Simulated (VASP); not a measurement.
The system is Zn.

```
Zn
1.0
     2.67000    0.00000    0.00000
    -1.33500    2.31229    0.00000
     0.00000    0.00000    4.96600
Zn
2
Direct
  0.33333 0.66667 0.25000
  0.66667 0.33333 0.75000
```

```yaml
Program: VASP 6.6.1
Task: relaxation of cell and atoms
Functional: PBEsol
Potentials_or_basis: VASP PAW PBE potentials, release 64 (Zn)
Cutoff: 500 eV
k_mesh: 14 × 14 × 7
Occupations: fermi-dirac, width 0.05 eV
Spin: no spin polarisation
```

At the start: pressure -5.5 GPa; volume 15.33 Å³/atom.

Question: How do energy, volume and symmetry change on relaxing?

Answer: Over 11 steps the energy falls by 24.0 meV/atom and the volume is 14.09 Å³/atom (-8.1 %); space group P6_3/mmc (No. 194, to 0.1 Å) before and after.

Step by step:
| step | energy change (eV) | largest force (eV/Å) | pressure (GPa) | volume (Å³) |
| --- | --- | --- | --- | --- |
| 1 | 0.0000 | 0.0000 | -5.49 | 30.66 |
| 2 | -0.0394 | 0.0000 | 0.44 | 28.39 |
| 3 | -0.0396 | 0.0000 | 0.05 | 28.51 |
| 4 | -0.0437 | 0.0000 | 0.15 | 28.39 |
| 5 | -0.0456 | 0.0000 | 0.27 | 28.28 |
| 6 | -0.0474 | 0.0000 | 0.52 | 28.05 |
| 7 | -0.0386 | 0.0000 | 1.84 | 27.58 |
| 8 | -0.0475 | 0.0000 | 0.65 | 27.98 |
| 9 | -0.0476 | 0.0000 | 0.61 | 28.00 |
| 10 | -0.0477 | 0.0000 | -0.53 | 28.33 |
| 11 | -0.0479 | 0.0000 | -0.01 | 28.18 |

Final structure:
```
Zn
1.0
     2.64416    0.00000    0.00000
    -1.32208    2.28991    0.00000
     0.00000    0.00000    4.65338
Zn
2
Direct
  0.33333 0.66667 0.25000
  0.66667 0.33333 0.75000
```

Caveat: the PAW data sets were made with another functional, which shifts forces and pressure a little.

The PBEsol cell relaxation behind this (2 atoms in its input) took 3 min (wall time) on one MPI rank of Intel Xeon 8481C. Command: `mpirun -np 1 vasp_std > vasp.out`. The host was shared, so the time is rough.
